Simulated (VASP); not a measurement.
Runs of VASP 6.6.1 on Ge. The structure is that of space group P6_3/mmc (No. 194), or close to it. The cells are those of the table. This isn't the form of Ge at room conditions, which is diamond.

| cell | k mesh | gap on the mesh (eV) | pressure (GPa) |
| --- | --- | --- | --- |
| a = 3.046, b = 3.046, c = 9.708 Å, angles 90.0, 90.0, 120.0°, 4 atoms | 14 × 14 × 4 | none | -4.8 |
| a = 2.969, b = 2.969, c = 9.462 Å, angles 90.0, 90.0, 120.0°, 4 atoms | 16 × 16 × 5 | none | (a) |
| a = 3.008, b = 3.008, c = 9.586 Å, angles 90.0, 90.0, 120.0°, 4 atoms | 14 × 14 × 4 | none | -2.3 |
| a = 3.083, b = 3.083, c = 9.826 Å, angles 90.0, 90.0, 120.0°, 4 atoms | 14 × 14 × 4 | none | -6.8 |

Alike in all rows: task single point; level LDA; potentials or basis VASP PAW LDA potentials, release 64 (Ge_d); no spin polarisation; cutoff (eV) 520; smearing fermi-dirac 0.1 eV.

**Question.** Estimate the missing entries.

**Answer.** (a) 1.2.

Caveats: the cell stands under tension (at least some runs).

A k mesh can miss the band edges, and the runs leave out spin-orbit coupling on Ge.

A gap of «none» marks levels without a gap at the run's occupations.

Run times: 4 timed runs behind this (LDA single point; inputs of 4 atoms) took 63 s to 1.8 min of wall time each, on one MPI rank of Intel Xeon 6975P-C (Granite Rapids). Launch command: `mpirun -np 1 vasp_std > vasp.out`. The hosts were shared, so the times are rough.
